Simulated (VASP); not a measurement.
B2Te, 6 atoms in the cell. Symmetry: Fd-3m, No. 227, cubic system. Conventional cell: a = 6.899 Å, b = 6.899 Å, c = 6.899 Å, α = 90.00°, β = 90.00°, γ = 90.00°. B (site symmetry -3m) has 6 B at 2.44 Å and 6 Te at 2.86 Å within 3.2 Å. Within 3.8 Å of Te (site symmetry -43m) lie 12 B at 2.86 Å and 4 Te at 2.99 Å. 

```yaml
Program: VASP 6.6.1
Task: single point
Functional: PBE
Potentials_or_basis: VASP PAW PBE potentials, release 64 (B, Te)
Cutoff: 500 eV
k_mesh: 4 × 4 × 4
Occupations: gaussian, width 0.1 eV
Spin: no spin polarisation
Dipole_correction: no
Further_INCAR_settings: ALGO = Normal; EDIFF = 1e-06; NBANDS = 21
```

Potentials or basis: VASP PAW PBE potentials, release 64 (B, Te).

Command:

```bash
$ cat potpaw_PBE.64/B/POTCAR potpaw_PBE.64/Te/POTCAR > POTCAR
$ mpirun -np 1 vasp_std > vasp.out
```

Hardware: 1 thread of Intel Xeon 8259CL (shared host).

**Question.** How long does it take, and how much memory?

**Answer.** It took 30 s on 1 thread of Intel Xeon 8259CL, on a shared host, peak memory 0.2 GiB. Counts: scf iterations 12, k points 8.
